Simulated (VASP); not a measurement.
# NaCl (Fm-3m) in VASP: a series of runs

NaCl is run at these levels: PBEsol; tasks: relaxation of cell and atoms, single point.

All numbers are computed with VASP 6.6.1; they aren't measurements. Logs are shortened: lines on timing, memory, paths and dates and some standing lists are left out, and cuts for length are marked.

## 1. The cell of the first run

Symmetry: Fm-3m, No. 225, cubic system. Conventional cell: a = 4.863 Å, b = 4.863 Å, c = 4.863 Å, α = 90.00°, β = 90.00°, γ = 90.00°. Na (site symmetry m-3m) has 6 Cl at 2.43 Å within 3.2 Å. Cl (site symmetry m-3m) has 6 Na at 2.43 Å within 3.2 Å.

## 2. Relaxation of cell and atoms, PBEsol, target pressure 30 GPa, at which the enthalpy is minimised

Contents of INCAR:

```
SYSTEM = NaCl
ALGO     = Normal         ! electronic algorithm
EDIFF    = 1E-7           ! SCF threshold, eV
EDIFFG   = -0.002         ! ionic threshold
ENCUT    = 500            ! plane-wave cutoff, eV
GGA      = PS             ! functional
GGA_COMPAT= .FALSE.      
IBRION   = 2              ! ionic algorithm
ISIF     = 3              ! what is computed and relaxed
ISMEAR   = 0              ! smearing method
LASPH    = .TRUE.         ! aspherical terms in the spheres
LCHARG   = .FALSE.        ! write CHGCAR
LREAL    = .FALSE.        ! projectors in reciprocal space
LWAVE    = .FALSE.        ! write WAVECAR
NELM     = 120            ! most SCF steps
NELMIN   = 4            
NSW      = 100            ! ionic steps
PREC     = Accurate       ! precision mode
PSTRESS  = 300.0        
SIGMA    = 0.02           ! smearing width, eV
```

Contents of KPOINTS:

```
k-points
0
G
  8 8 8
  0 0 0
```

Contents of POSCAR:

```
NaCl
1.0
    0.0000000000      2.4313410434      2.4313410434
    2.4313410434      0.0000000000      2.4313410434
    2.4313410434      2.4313410434      0.0000000000
Na Cl
1 1
Direct
    0.0000000000      0.0000000000      0.0000000000
    0.5000000000      0.5000000000      0.5000000000
```

Potentials or basis: VASP PAW PBE potentials, release 64 (Na_pv, Cl).

Command:

```
$ cat potpaw_PBE.64/Na_pv/POTCAR potpaw_PBE.64/Cl/POTCAR > POTCAR
$ mpirun -np 1 vasp_std > vasp.out
```

OUTCAR:

```text
SYSTEM = NaCl
   EDIFF = 1E-7
   EDIFFG = -0.002
   ENCUT = 500
   GGA = PS
   IBRION = 2
   ISIF = 3
   ISMEAR = 0
   LASPH = .TRUE.
   LREAL = .FALSE.
   NELM = 120
   NELMIN = 4
   NSW = 100
   PREC = Accurate
   PSTRESS = 300.0

 ion  position               nearest neighbor table
   1  0.000  0.000  0.000-   2 2.43   2 2.43   2 2.43   2 2.43   2 2.43   2 2.43
   2  0.500  0.500  0.500-   1 2.43   1 2.43   1 2.43   1 2.43   1 2.43   1 2.43

  LATTYP: Found a face centered cubic cell.
 ALAT       =     4.8626820868

  Lattice vectors:

 A1 = (   0.0000000000,   2.4313410434,   2.4313410434)
 A2 = (   2.4313410434,   0.0000000000,   2.4313410434)
 A3 = (   2.4313410434,   2.4313410434,   0.0000000000)

Analysis of symmetry for initial positions (statically):
=====================================================================
 Subroutine PRICEL returns:
 Original cell was already a primitive cell.

 Routine SETGRP: Setting up the symmetry group for a
 face centered cubic supercell.

 Subroutine GETGRP returns: Found 48 space group operations
 (whereof 48 operations were pure point group operations)
 out of a pool of 48 trial point group operations.

The static configuration has the point symmetry O_h .

Analysis of symmetry for dynamics (positions and initial velocities):
=====================================================================
 Subroutine PRICEL returns:
 Original cell was already a primitive cell.

 Routine SETGRP: Setting up the symmetry group for a
 face centered cubic supercell.

 Subroutine GETGRP returns: Found 48 space group operations
 (whereof 48 operations were pure point group operations)
 out of a pool of 48 trial point group operations.

The dynamic configuration has the point symmetry O_h .

 Subroutine INISYM returns: Found 48 space group operations
 (whereof 48 operations are pure point group operations),
 and found     1 'primitive' translations

----------------------------------------------------------------------------------------

                                     Primitive cell

  volume of cell :      28.7454

  direct lattice vectors                    reciprocal lattice vectors
     0.000000000  2.431341043  2.431341043    -0.205647826  0.205647826  0.205647826
     2.431341043  0.000000000  2.431341043     0.205647826 -0.205647826  0.205647826
     2.431341043  2.431341043  0.000000000     0.205647826  0.205647826 -0.205647826

  length of vectors
     3.438435478  3.438435478  3.438435478     0.356192483  0.356192483  0.356192483

  position of ions in fractional coordinates (direct lattice)
     0.000000000  0.000000000  0.000000000
     0.500000000  0.500000000  0.500000000

  ion indices of the primitive-cell ions
   primitive index   ion index
                 1           1
                 2           2

----------------------------------------------------------------------------------------

 KPOINTS: k-points

Automatic generation of k-mesh.
 Grid dimensions read from file:
 generate k-points for:    8    8    8

 Generating k-lattice:

  Cartesian coordinates                     Fractional coordinates (reciprocal lattice)
    -0.025705978  0.025705978  0.025705978     0.125000000  0.000000000  0.000000000
     0.025705978 -0.025705978  0.025705978     0.000000000  0.125000000  0.000000000
     0.025705978  0.025705978 -0.025705978     0.000000000  0.000000000  0.125000000

  Length of vectors
     0.044524060  0.044524060  0.044524060

  Shift w.r.t. Gamma in fractional coordinates (k-lattice)
     0.000000000  0.000000000  0.000000000

 Subroutine IBZKPT returns following result:
 ===========================================

 Found     29 irreducible k-points:

 Following reciprocal coordinates:
            Coordinates               Weight
  0.000000  0.000000  0.000000      1.000000
  0.125000  0.000000  0.000000      8.000000
  0.250000  0.000000  0.000000      8.000000
  0.375000  0.000000  0.000000      8.000000
  0.500000  0.000000  0.000000      4.000000
  0.125000  0.125000  0.000000      6.000000
[... 16 lines left out ...]
  0.500000  0.250000  0.125000     48.000000
 -0.375000  0.250000  0.125000     24.000000
 [... further k-points ...]
   k-points           NKPTS =     29   k-points in BZ     NKDIM =     29   number of bands    NBANDS=     11
   number of dos      NEDOS =    301   number of ions     NIONS =      2
   total plane-waves  NPLWV =  21952
   dimension x,y,z NGX =    28 NGY =   28 NGZ =   28
   dimension x,y,z NGXF=    56 NGYF=   56 NGZF=   56
   ions per type =               1   1
   NGX,Y,Z   is equivalent  to a cutoff of  13.54, 13.54, 13.54 a.u.
   NGXF,Y,Z  is equivalent  to a cutoff of  27.08, 27.08, 27.08 a.u.
 SYSTEM =  NaCl
   PREC   = accura    normal or accurate (medium, high low for compatibility)
   ISTART =      0    job   : 0-new  1-cont  2-samecut
   ICHARG =      2    charge: 1-file 2-atom 10-const
   ISPIN  =      1    spin polarized calculation?
   LNONCOLLINEAR =      F non collinear calculations
   LSORBIT =      F    spin-orbit coupling
   LASPH  =      T    aspherical Exc in radial PAW
   ENCUT  =  500.0 eV  36.75 Ry    6.06 a.u.   6.27  6.27  6.27*2*pi/ulx,y,z
   NELM   =    120;   NELMIN=  4; NELMDL= -5     # of ELM steps
   EDIFF  = 0.1E-06   stopping-criterion for ELM
   LREAL  =      F    real-space projection
   EDIFFG = -.2E-02   stopping-criterion for IOM
   NSW    =    100    number of steps for IOM
   IBRION =      2    ionic relax: 0-MD 1-quasi-New 2-CG
   NFREE  =      1    steps in history (QN), initial steepest desc. (CG)
   ISIF   =      3    stress and relaxation
   ISYM   =      2    0-nonsym 1-usesym 2-fastsym
   POTIM  = 0.5000    time-step for ionic-motion
   TEBEG  =    0.0;   TEEND  =   0.0 temperature during run
   PSTRESS=  300.0 pullay stress
   NELECT =      14.0000    total number of electrons
   NUPDOWN=      -1.0000    fix difference up-down
   EMIN   =  10.00;   EMAX   =-10.00  energy-range for DOS
   EFERMI =   0.00;   METHOD = LEGACY
   ISMEAR =     0;   SIGMA  =   0.02  broadening in eV -4-tet -1-fermi 0-gaus
   EFERMI_NEDOS =   21; number of points for ismear=-14 and -15
   IALGO  =     38    algorithm
   IMIX   =      4    mixing-type and parameters
     AMIX     =   0.40;   BMIX     =  1.00
     AMIX_MAG =   1.60;   BMIX_MAG =  1.00
  volume/ion in A,a.u.               =      14.37        96.99
  Fermi-wavevector in a.u.,A,eV,Ry     =   1.288037  2.434037 22.572596  1.659039
  Thomas-Fermi vector in A             =   2.420015
   LORBIT       =      0    0 simple, 1 ext, 2 COOP (PROOUT), +10 PAW based schemes
   GGA     = PS    functional components
   LHFCALC =     F    Hartree Fock is set to
   AEXX    =    0.0000 exact exchange contribution
   IVDW    =     0    specifies the selected vdW correction
   LEPSILON=     F    determine dielectric tensor
   LRPA    =     F    only Hartree local field effects (RPA)
 conjugate gradient relaxation of ions
 non-spin polarized calculation
 Gauss-broadening in eV      SIGMA  =   0.02
  energy-cutoff  :      500.00
  volume of cell :       28.75
 maximum number of plane-waves:       745
 NGX is ok and might be reduce to    28

--------------------------------------- Ionic step        1  -------------------------------------------

 number of electron      14.0000007 magnetization

 Free energy of the ion-electron system (eV)
  ---------------------------------------------------
  ext. energy  EPLUGINS =         0.00000000
  ---------------------------------------------------
  free energy    TOTEN  =        -6.03172089 eV

  energy without entropy =       -6.03172089  energy(sigma->0) =       -6.03172089

------------------------ aborting loop because EDIFF is reached ----------------------------------------

  FORCE on cell =-STRESS in cart. coord.  units (eV):
  Direction    XX          YY          ZZ          XY          YZ          ZX
  --------------------------------------------------------------------------------------
  -------------------------------------------------------------------------------------
  Total        5.4318581      5.4318581      5.4318581      0.0000000      0.0000000     -0.0000000
  in kB      302.7550222    302.7550222    302.7550222      0.0000000      0.0000000     -0.0000000
  external PRESSURE =       2.7550222 kB  Pullay stress =     300.0000000 kB
[... 61 lines left out ...]
  enthalpy is  TOTEN    =        -0.6493040287 eV   P V=        5.4017043100

--------------------------------------- Ionic step        3  -------------------------------------------

 number of electron      14.0000008 magnetization

 Free energy of the ion-electron system (eV)
  ---------------------------------------------------
  ext. energy  EPLUGINS =         0.00000000
  ---------------------------------------------------
  free energy    TOTEN  =        -6.04223562 eV

  energy without entropy =       -6.04223562  energy(sigma->0) =       -6.04223562

 E-fermi :   2.8776     XC(G=0): -10.4371

 val. band max:        2.7291438778   @ k =   0.0000   0.0000   0.0000
 cond. band min:       9.6574614195   @ k =   0.5000   0.5000   0.0000
 fundamental gap:      6.9283175417
 Fermi energy:         2.8775984930

 k-point     1 :       0.0000    0.0000    0.0000
  band No.  band energies     occupation
      1     -17.6159      2.00000
      2     -17.6159      2.00000
      3     -17.6159      2.00000
      4     -11.4930      2.00000
      5       2.7291      2.00000
      6       2.7291      2.00000
      7       2.7291      2.00000
      8       9.9748      0.00000
      9      13.7622      0.00000
     10      13.7622      0.00000
     11      13.7622      0.00000
[... 309 lines left out ...]
 k-point    24 :      -0.3750    0.2500    0.1250
  band No.  band energies     occupation
      1     -17.7927      2.00000
      2     -17.6665      2.00000
      3     -17.6411      2.00000
      4     -10.2284      2.00000
      5      -0.5808      2.00000
      6       1.0761      2.00000
      7       1.7820      2.00000
      8      11.8058      0.00000
      9      13.1994      0.00000
     10      15.2393      0.00000
     11      15.8286      0.00000

 [... further k-points ...]

------------------------ aborting loop because EDIFF is reached ----------------------------------------

  FORCE on cell =-STRESS in cart. coord.  units (eV):
  Direction    XX          YY          ZZ          XY          YZ          ZX
  --------------------------------------------------------------------------------------
  -------------------------------------------------------------------------------------
  Total        5.3940607      5.3940607      5.3940607      0.0000000      0.0000000      0.0000000
  in kB      300.0647586    300.0647586    300.0647586      0.0000000      0.0000000      0.0000000
  external PRESSURE =       0.0647586 kB  Pullay stress =     300.0000000 kB
[... 17 lines left out ...]
  FREE ENERGIE OF THE ION-ELECTRON SYSTEM (eV)
  ---------------------------------------------------
  free  energy   TOTEN  =        -6.0422356168 eV

  energy  without entropy=       -6.0422356168  energy(sigma->0) =       -6.04223562

  enthalpy is  TOTEN    =        -0.6493390616 eV   P V=        5.3928965553

 reached required accuracy - stopping structural energy minimisation
```

Wall time 21 s (1 thread of Intel Xeon (Emerald Rapids), shared host); peak memory 0.15 GiB.

What came out:

```yaml
Free_energy: -6.0422 eV
Relaxed_volume: 14.40 Å³/atom
Relaxed_cell: a = 3.441 Å, b = 3.441 Å, c = 3.441 Å, α = 60.00°, β = 60.00°, γ = 60.00°
Space_group_after_relaxing_to_0.1_Å: Fm-3m (No. 225)
Energy_change_on_relaxing_the_run_minimises_the_enthalpy: -5.3 meV/atom
Ionic_steps: 3
Pressure_after_relaxing: 30.0 GPa
Band_gap_on_the_k_mesh: 6.93 eV (least direct gap 7.25 eV)
```

The path:
```tsv
step	energy change (eV)	largest force (eV/Å)	pressure (GPa)	volume (Å³)
1	0.0000	0.0000	30.28	28.75
2	-0.0193	0.0000	29.75	28.85
3	-0.0105	0.0000	30.01	28.80
```

Final structure:
```
Na Cl
1.0
     0.00000    2.43292    2.43292
     2.43292    0.00000    2.43292
     2.43292    2.43292    0.00000
Na Cl
1 1
Cartesian
  0.0000 0.0000 0.0000
  2.4329 2.4329 2.4329
```

Levels at points of the mesh, in eV from the valence-band top:
```csv
k point,band 3,band 4,band 5,band 6,band 7,band 8,band 9,band 10,band 11
"(0.00, 0.00, 0.00)",-20.34,-14.22,0.00,0.00,0.00,7.25,11.03,11.03,11.03
"(0.50, 0.00, 0.00)",-20.36,-13.00,-3.82,-0.67,-0.67,7.63,11.70,11.70,14.45
"(0.50, 0.50, 0.00)",-20.40,-13.02,-3.26,-1.19,-1.19,6.93,8.58,14.79,16.73
```

Caveat: the cell is relaxed towards a set pressure, so the run minimises the enthalpy, not the energy; the PAW data sets were made with another functional, which shifts forces and pressure a little. A k mesh can miss the band edges.

## 3. Single point, PBEsol

This run uses another cell than the first one, of 12.25 Å³/atom.

Contents of INCAR:

```
SYSTEM = NaCl
  PREC = Accurate
  ENCUT = 500
  EDIFF = 1E-6
  ISMEAR = 0
  SIGMA = 0.02
  LREAL = .FALSE.
  LASPH = .TRUE.
  NELM = 120
  ALGO = Normal
  ISIF = 2
  LWAVE = .FALSE.
  LCHARG = .TRUE.
  GGA = PS
  LELF = .TRUE.
  LVHAR = .TRUE.
  NBANDS = 14
  GGA_COMPAT = .FALSE.
```

Contents of KPOINTS:

```
regular mesh
0
G
  12 12 12
  0 0 0
```

Contents of POSCAR:

```
NaCl
1.0
    0.0000000000      2.3051570832      2.3051570832
    2.3051570832      0.0000000000      2.3051570832
    2.3051570832      2.3051570832      0.0000000000
Na Cl
1 1
Direct
    0.0000000000      0.0000000000      0.0000000000
    0.5000000000      0.5000000000      0.5000000000
```

Potentials or basis: VASP PAW PBE potentials, release 64 (Na_pv, Cl).

Command:

```
$ cat potpaw_PBE.64/Na_pv/POTCAR potpaw_PBE.64/Cl/POTCAR > POTCAR
$ mpirun -np 1 vasp_std > vasp.out
```

Run time: 8.1 s. Hardware: 1 thread of Intel Xeon 8481C, shared host; peak memory 0.14 GiB.

It converged, with:

```yaml
Free_energy: -4.8690 eV
Pressure: 60.8 GPa
Band_gap_on_the_k_mesh: 6.22 eV (least direct gap 7.70 eV)
```

Levels at points of the mesh, in eV from the valence-band top:
| k point | band 5 | band 6 | band 7 | band 8 | band 9 | band 10 |
| --- | --- | --- | --- | --- | --- | --- |
| (0.00, 0.00, 0.00) | 0.00 | 0.00 | 0.00 | 8.55 | 10.79 | 10.79 |
| (0.50, 0.00, 0.00) | -4.78 | -0.94 | -0.94 | 7.71 | 11.88 | 11.88 |
| (0.50, 0.50, 0.00) | -4.02 | -1.49 | -1.49 | 6.22 | 8.96 | 16.43 |

Caveat: the cell stands under pressure; the PAW data sets were made with another functional, which shifts forces and pressure a little. A k mesh can miss the band edges.
